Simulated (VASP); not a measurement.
# SiO2: single point with PBE

SiO2:

```
CELL_PARAMETERS angstrom
5.02630 -5.02630 0.00000
-5.02630 -5.02630 0.00000
0.00000 0.00000 -7.37173
ATOMIC_POSITIONS crystal
Si 0.50117 0.49984 0.00020
Si 0.00055 0.49906 0.50017
Si 0.00111 0.99985 0.00011
Si 0.50052 0.99911 0.50014
Si 0.75051 0.24914 0.25017
Si 0.25125 0.24978 0.75018
Si 0.25043 0.74914 0.25014
Si 0.75121 0.74971 0.75013
O 0.92144 0.32756 0.37573
O 0.42279 0.32902 0.87448
O 0.42129 0.82771 0.37568
O 0.92277 0.82906 0.87433
O 0.82954 0.07830 0.12484
O 0.32975 0.07819 0.62552
O 0.32958 0.57828 0.12491
O 0.82970 0.57806 0.62551
O 0.67197 0.42071 0.12550
O 0.17213 0.42056 0.62485
O 0.17188 0.92062 0.12538
O 0.67206 0.92043 0.62475
O 0.57903 0.17003 0.37462
O 0.08040 0.17143 0.87589
O 0.07896 0.66999 0.37459
O 0.58041 0.67139 0.87591
```

```yaml
Program: VASP 6.6.1
Task: single point
Functional: PBE
Potentials_or_basis: VASP PAW PBE potentials, release 64 (Si, O)
Cutoff: 600 eV
k_mesh: 2 × 2 × 2, shifted
Occupations: gaussian, width 0.02 eV
Spin: no spin polarisation
Dipole_correction: no
Further_INCAR_settings: ALGO = Normal; EDIFF = 1e-06; NBANDS = 82
```

```yaml
Pressure: -0.1 GPa
Largest_force: 0.009 eV/Å
Band_gap_on_the_k_mesh: 6.68 eV
```

Forces on the atoms (eV/Å):
```
Si   0.000  0.000  0.000
Si   0.000  0.000  0.000
Si   0.000  0.000  0.000
Si   0.000  0.000  0.000
Si   0.000  0.000  0.000
Si   0.000  0.000 -0.001
Si   0.000 -0.001  0.000
Si   0.000  0.000  0.000
O   -0.008  0.000  0.000
O   -0.007  0.001 -0.001
O   -0.007  0.001  0.000
O   -0.008  0.001 -0.002
O   -0.001 -0.008  0.000
O    0.000 -0.008  0.001
O    0.000 -0.008  0.000
O    0.000 -0.009  0.001
O    0.000  0.007  0.001
O    0.000  0.008  0.000
O    0.000  0.007 -0.001
O   -0.001  0.007  0.000
O    0.008  0.000  0.000
O    0.008  0.000  0.001
O    0.008  0.000  0.000
O    0.008  0.001  0.001
```

Levels at points of the mesh, in eV from the valence-band top:
```csv
k point,band 60,band 61,band 62,band 63,band 64,band 65,band 66,band 67,band 68,band 69
"(0.25, 0.25, 0.25)",-0.15,-0.13,-0.13,-0.11,0.00,6.68,8.26,8.32,8.32,9.22
```

Wall time 4.1 min on 1 thread of Oxide Virtual Turin-like Processor, with other jobs on the host, peak memory 0.48 GiB.

Caveat: a shifted mesh leaves out Γ, where band edges can lie. A k mesh can miss the band edges.
